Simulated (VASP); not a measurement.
# NaH (P6_3/mmc) in VASP: notebook, part 2 of 2

VASP 6.6.1.

### 4 Single point, PBEsol

The input, INCAR:

```
SYSTEM = NaH
  PREC = Accurate
  ENCUT = 500
  EDIFF = 1E-6
  ISMEAR = 0
  SIGMA = 0.01
  LREAL = .False.
  LASPH = .True.
  NELM = 120
  ALGO = Normal
  ISIF = 2
  LWAVE = .False.
  LCHARG = .False.
  GGA = PS
  NBANDS = 16
  GGA_COMPAT = .False.
```

The input, KPOINTS:

```
Automatic mesh
0
Gamma
  6 6 4
  0 0 0
```

The input, POSCAR:

```
NaH
1.0
    3.9533072863      0.0000000000      0.0000000000
   -1.9766536431      3.4236645389      0.0000000000
    0.0000000000      0.0000000000      4.8283237758
Na H
2 2
Direct
    0.3333333333      0.6666666667      0.2500000000
    0.6666666667      0.3333333333      0.7500000000
    0.6666666667      0.3333333333      0.2500000000
    0.3333333333      0.6666666667      0.7500000000
```

Potentials or basis: VASP PAW PBE potentials, release 64 (Na_pv, H).

Command:

```console
cat potpaw_PBE.64/Na_pv/POTCAR potpaw_PBE.64/H/POTCAR > POTCAR
mpirun -np 1 vasp_std > vasp.out
```

Wall time 16 s (1 thread of Intel Xeon Platinum 8488C (Sapphire Rapids), shared host); peak memory 0.17 GiB.

The run converged. Its results:

* Free energy: -10.0256 eV
* Pressure: -0.1 GPa
* Band gap on the k mesh: 3.07 eV, indirect (least direct gap 4.02 eV)

Stress tensor (GPa, compression positive):
```
-0.16  0.00  0.00
 0.00 -0.16  0.00
 0.00  0.00 -0.07
```

Levels at points of the mesh, in eV from the valence-band top:
| k point | band 6 | band 7 | band 8 | band 9 | band 10 | band 11 |
| --- | --- | --- | --- | --- | --- | --- |
| (0.00, 0.00, 0.00) | -22.13 | -3.44 | -0.02 | 4.68 | 7.83 | 10.13 |
| (0.50, 0.00, 0.00) | -22.14 | -1.56 | -0.66 | 3.67 | 7.35 | 7.49 |
| (0.00, 0.00, 0.50) | -22.16 | -2.10 | -2.10 | 6.82 | 6.82 | 10.90 |
| (0.50, 0.00, 0.50) | -22.14 | -0.86 | -0.86 | 3.74 | 3.74 | 8.34 |

Caveat: the PAW data sets were made with another functional, which shifts forces and pressure a little. Expect the measured gap to be larger: semilocal functionals such as PBEsol lack the derivative discontinuity.

### 5 Single point, r2SCAN

POSCAR is that of step 4.

The input, INCAR.step1:

```
  ALGO = Normal
  EDIFF = 1E-5
  ENCUT = 550
  GGA = PE
  GGA_COMPAT = False
  ISMEAR = 0
  LASPH = True
  LCHARG = False
  LREAL = False
  LWAVE = True
  NBANDS = 16
  NELM = 120
  PREC = Accurate
  SIGMA = 0.01
```

The input, INCAR.step2:

```
  ALGO = Normal
  EDIFF = 1E-6
  ENCUT = 550
  GGA_COMPAT = False
  ISIF = 2
  ISMEAR = 0
  ISTART = 1
  LASPH = True
  LCHARG = False
  LMIXTAU = True
  LREAL = False
  LWAVE = False
  METAGGA = R2SCAN
  NBANDS = 16
  NELM = 120
  PREC = Accurate
  SIGMA = 0.01
```

The input, KPOINTS:

```
k-points
0
Gamma
  6 6 4
```

Potentials or basis: VASP PAW PBE potentials, release 64 (Na_pv, H).

Command:

```console
cat potpaw_PBE.64/Na_pv/POTCAR potpaw_PBE.64/H/POTCAR > POTCAR
cp INCAR.step1 INCAR
mpirun -np 1 vasp_std > vasp.out
cp INCAR.step2 INCAR
mpirun -np 1 vasp_std > vasp.out
```

OUTCAR:

```text
EDIFF = 1E-6
   ENCUT = 550
   ISIF = 2
   ISMEAR = 0
   ISTART = 1
   LASPH = True
   LREAL = False
   METAGGA = R2SCAN
   NELM = 120
   PREC = Accurate

 ion  position               nearest neighbor table
   1  0.333  0.667  0.250-
   2  0.667  0.333  0.750-
   3  0.667  0.333  0.250-
   4  0.333  0.667  0.750-

  LATTYP: Found a hexagonal cell.
 ALAT       =     3.9533072863
 C/A-ratio  =     1.2213378385

  Lattice vectors:

 A1 = (   3.9533072863,   0.0000000000,   0.0000000000)
 A2 = (  -1.9766536431,   3.4236645389,   0.0000000000)
 A3 = (   0.0000000000,   0.0000000000,   4.8283237758)

Analysis of symmetry for initial positions (statically):
=====================================================================
 Subroutine PRICEL returns:
 Original cell was already a primitive cell.

[... 167 lines left out ...]
  free energy    TOTEN  =       -15.05662865 eV

  energy without entropy =      -15.05662865  energy(sigma->0) =      -15.05662865

 E-fermi :  -1.6505     XC(G=0):  -7.4667

 val. band max:       -1.7543633024   @ k =   0.1667   0.0000   0.0000
 cond. band min:       1.9248720648   @ k =   0.3333   0.3333   0.0000
 fundamental gap:      3.6792353672
 Fermi energy:        -1.6504746506

 k-point     1 :       0.0000    0.0000    0.0000
  band No.  band energies     occupation
      1     -24.8396      2.00000
      2     -24.8025      2.00000
      3     -24.8025      2.00000
      4     -24.7759      2.00000
      5     -24.7759      2.00000
      6     -24.7582      2.00000
[... 376 lines left out ...]
      3     -24.8000      2.00000
      4     -24.8000      2.00000
      5     -24.7651      2.00000
      6     -24.7651      2.00000
[... 8 lines left out ...]
     15      13.3859      0.00000
     16      13.3859      0.00000

------------------------ aborting loop because EDIFF is reached ----------------------------------------

  FORCE on cell =-STRESS in cart. coord.  units (eV):
  Direction    XX          YY          ZZ          XY          YZ          ZX
  --------------------------------------------------------------------------------------
  -------------------------------------------------------------------------------------
  Total       -0.0413919     -0.0413919     -0.0833878     -0.0000000     -0.0000000      0.0000000
  in kB       -1.0147931     -1.0147931     -2.0443960     -0.0000000     -0.0000000      0.0000000
  external PRESSURE =      -1.3579941 kB  Pullay stress =       0.0000000 kB

 VOLUME and BASIS-vectors are now :
 -----------------------------------------------------------------------------
  energy-cutoff  :      550.00
  volume of cell :       65.35
      direct lattice vectors                 reciprocal lattice vectors
     3.953307286  0.000000000  0.000000000     0.252952763  0.146042346  0.000000000
    -1.976653643  3.423664539  0.000000000     0.000000000  0.292084691  0.000000000
     0.000000000  0.000000000  4.828323776     0.000000000  0.000000000  0.207111214

 POSITION                                       TOTAL-FORCE (eV/Angst)
 -----------------------------------------------------------------------------------
     -0.00000      2.28244      1.20708        -0.000000      0.000000      0.000000
      1.97665      1.14122      3.62124         0.000000     -0.000000      0.000000
      1.97665      1.14122      1.20708         0.000000     -0.000000      0.000000
     -0.00000      2.28244      3.62124         0.000000     -0.000000      0.000000
 -----------------------------------------------------------------------------------
    total drift:                                0.000000     -0.000000      0.000000

  FREE ENERGIE OF THE ION-ELECTRON SYSTEM (eV)
  ---------------------------------------------------
  free  energy   TOTEN  =       -15.0566286469 eV

  energy  without entropy=      -15.0566286469  energy(sigma->0) =      -15.05662865
```

OUTCAR.step1:

```text
EDIFF = 1E-5
   ENCUT = 550
   GGA = PE
   ISMEAR = 0
[... 624 lines left out ...]
     -0.00000      2.28244      1.20708        -0.000000      0.000000      0.000000
      1.97665      1.14122      3.62124         0.000000     -0.000000      0.000000
      1.97665      1.14122      1.20708        -0.000000      0.000000      0.000000
     -0.00000      2.28244      3.62124         0.000000     -0.000000      0.000000
 -----------------------------------------------------------------------------------
    total drift:                                0.000000     -0.000000      0.000000

  FREE ENERGIE OF THE ION-ELECTRON SYSTEM (eV)
  ---------------------------------------------------
  free  energy   TOTEN  =       -10.0733403531 eV

  energy  without entropy=      -10.0733403531  energy(sigma->0) =      -10.07334035
```

OSZICAR.step1:

```text
N       E                     dE             d eps       ncg     rms          rms(c)
DAV:   1     0.120538845804E+03    0.12054E+03   -0.86314E+03   672   0.107E+03
DAV:   2    -0.425499267654E+01   -0.12479E+03   -0.11976E+03   712   0.310E+02
DAV:   3    -0.110309222353E+02   -0.67759E+01   -0.67600E+01   872   0.745E+01
DAV:   4    -0.111285728562E+02   -0.97651E-01   -0.97646E-01   808   0.101E+01
DAV:   5    -0.111302311172E+02   -0.16583E-02   -0.16583E-02   856   0.127E+00    0.488E+00
DAV:   6    -0.102716905736E+02    0.85854E+00   -0.33981E-01   896   0.368E+00    0.223E+00
DAV:   7    -0.100506374757E+02    0.22105E+00   -0.44710E-01   824   0.294E+00    0.563E-01
DAV:   8    -0.100726194097E+02   -0.21982E-01   -0.34677E-02   688   0.154E+00    0.153E-01
DAV:   9    -0.100733302901E+02   -0.71088E-03   -0.55692E-03   768   0.646E-01    0.499E-02
DAV:  10    -0.100732644621E+02    0.65828E-04   -0.31783E-04   744   0.118E-01    0.153E-02
DAV:  11    -0.100733471046E+02   -0.82643E-04   -0.88236E-05   696   0.522E-02    0.174E-02
DAV:  12    -0.100733403531E+02    0.67516E-05   -0.92147E-06   840   0.178E-02
   1 F= -.10073340E+02 E0= -.10073340E+02  d E =-.785619E-39
```

Wall time 76 s (1 thread of Intel Xeon Platinum 8488C (Sapphire Rapids), shared host); peak memory 0.18 GiB.

What came out:

* Free energy: -15.0566 eV
* Pressure: -0.1 GPa
* Band gap on the k mesh: 3.68 eV, indirect (least direct gap 4.57 eV)

Stress tensor (GPa, compression positive):
```
-0.10  0.00  0.00
 0.00 -0.10  0.00
 0.00  0.00 -0.20
```

Caveat: the PAW data sets were made with another functional, which shifts forces and pressure a little. A k mesh can miss the band edges.

### 6 Overview

```csv
level,potentials or basis,k mesh,cutoff (eV),gap on the mesh (eV),pressure (GPa)
PBEsol,"VASP PAW PBE potentials, release 64 (Na_pv, H)",3 × 3 × 2,500,3.09,-0.1
LDA,"VASP PAW LDA potentials, release 64 (Na_pv, H)",6 × 6 × 2,500,2.98,-1.4
PBEsol,"VASP PAW PBE potentials, release 64 (Na_pv, H)",6 × 6 × 4,500,3.07,-0.1
r2SCAN,"VASP PAW PBE potentials, release 64 (Na_pv, H)",6 × 6 × 4,550,3.68,-0.1
```

Alike in all rows: task single point; no spin polarisation; cell as given; smearing gaussian 0.01 eV.

Caveats: some runs use coarse meshes; the PAW data sets were made with another functional, which shifts forces and pressure a little (some runs).

Total energies depend on the potentials used, so only differences within one code and one set of settings carry meaning.
